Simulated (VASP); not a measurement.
Set up this calculation in VASP 6.6.1, as the native input.

```yaml
Task: single point
Functional: PBE
Dispersion: D3(BJ)
Potentials_or_basis: VASP PAW PBE potentials, release 64 (Al, P)
Cutoff: 400 eV
k_mesh: 9 × 9 × 1
Occupations: gaussian, width 0.05 eV
Spin: no spin polarisation
Dipole_correction: yes
Further_INCAR_settings: ALGO = Normal; EDIFF = 1e-06; NBANDS = 16; NELMDL = -8
```

The structure of AlP lies in POSCAR:

```
AlP
1.0
    3.9263056458      0.0000000000      0.0000000000
   -1.9631528229      3.4002804323      0.0000000000
    0.0000000000      0.0000000000     17.5175017991
Al P
2 2
Direct
    0.3333333333      0.6666666667      0.2573854966
    0.8333333333      1.0000000000      0.4919366870
    0.6666666667      0.3333333333      0.2568859448
    0.5000000000      1.3333333333      0.4914371352
```

This cell differs from its parent crystal: layers slid over each other.

The input as run:

INCAR

```
PREC = Accurate
ENCUT = 400
EDIFF = 1E-6
ISMEAR = 0
SIGMA = 0.05
LREAL = F
LASPH = T
NELM = 120
ALGO = Normal
ISIF = 2
LWAVE = F
LCHARG = F
LDIPOL = T
IDIPOL = 3
DIPOL = 0.5 0.5 0.374
GGA = PE
IVDW = 12
NBANDS = 16
GGA_COMPAT = F
NELMDL = -8
```

KPOINTS

```
Automatic mesh
0
Gamma
  9 9 1
```

Potentials or basis: VASP PAW PBE potentials, release 64 (Al, P).

Run with:

```bash
$ cat potpaw_PBE.64/Al/POTCAR potpaw_PBE.64/P/POTCAR > POTCAR
$ mpirun -np 1 vasp_std > vasp.out
```

Results of the run:

```
Largest force              : 0.095 eV/Å
Band gap on the k mesh     : 1.76 eV (least direct gap 1.95 eV)
Dispersion energy per atom : -0.169 eV
```

Caveat: the cell differs from its parent crystal (layers slid over each other).

It took 2.8 min on 1 thread of Intel Xeon 8481C (shared host), peak memory 0.33 GiB.
